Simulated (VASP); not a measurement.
Input of a VASP 6.6.1 run:

The input INCAR:

```
SYSTEM = Si3N4
PREC     = Accurate       ! precision mode
ENCUT    = 520            ! plane-wave cutoff, eV
EDIFF    = 1E-7           ! SCF threshold, eV
ISMEAR   = 0              ! smearing method
SIGMA    = 0.01           ! smearing width, eV
LREAL    = .False.        ! projectors in reciprocal space
LASPH    = .True.         ! aspherical terms in the spheres
NELM     = 100            ! most SCF steps
ALGO     = Normal         ! electronic algorithm
ISIF     = 2              ! what is computed and relaxed
LWAVE    = .False.        ! write WAVECAR
LCHARG   = .False.        ! write CHGCAR
GGA      = CA             ! functional
NBANDS   = 45             ! bands
```

The input KPOINTS:

```
Automatic mesh
0
Gamma
  4 4 8
  0 0 0
```

The input POSCAR:

```
Si3N4
1.0
    7.5735462711      0.0000000000      0.0000000000
   -3.7867731355      6.5588834675      0.0000000000
    0.0000000000      0.0000000000      2.8914168313
Si N
6 8
Direct
    0.7674664007      0.1738352945      0.2500000000
    0.5936311062      0.7674664007      0.7500000000
    0.8261647055      0.5936311062      0.2500000000
    0.2325335993      0.8261647055      0.7500000000
    0.4063688938      0.2325335993      0.2500000000
    0.1738352945      0.4063688938      0.7500000000
    0.0295155704      0.3301311402      0.2500000000
    0.6993844301      0.0295155704      0.7500000000
    0.6698688598      0.6993844301      0.2500000000
    0.9704844296      0.6698688598      0.7500000000
    0.3006155699      0.9704844296      0.2500000000
    0.3301311402      0.3006155699      0.7500000000
    0.6666666667      0.3333333333      0.2500000000
    0.3333333333      0.6666666667      0.7500000000
```

Potentials or basis: VASP PAW LDA potentials, release 64 (Si, N).

Run with:

```sh
$ cat potpaw_LDA.64/Si/POTCAR potpaw_LDA.64/N/POTCAR > POTCAR
$ mpirun -np 1 vasp_std > vasp.out
```

Problem. Estimate the pressure.

Solution. 0.4 GPa.

Problem. What does it give for the band gap on the k mesh?

Solution. 4.22 eV (least direct gap 4.41 eV).

Problem. Predict the largest force.

Solution. 0.006 eV/Å.

Forces on the atoms (eV/Å):
```
Si   0.000 -0.001  0.000
Si   0.001  0.000  0.000
Si   0.001  0.001  0.000
Si   0.000  0.001  0.000
Si  -0.001  0.000  0.000
Si  -0.001 -0.001  0.000
N   -0.005 -0.003  0.000
N    0.000 -0.006  0.000
N    0.005 -0.003  0.000
N    0.005  0.003  0.000
N    0.000  0.006  0.000
N   -0.005  0.003  0.000
N    0.000  0.000  0.000
N    0.000  0.000  0.000
```

A k mesh can miss the band edges. LDA gaps usually lie below the measured ones, often by a third to a half.

The LDA single point behind this (14 atoms in its input) took 1.8 min of wall time on one MPI rank of Intel Xeon 6975P-C. The host was shared with other jobs.
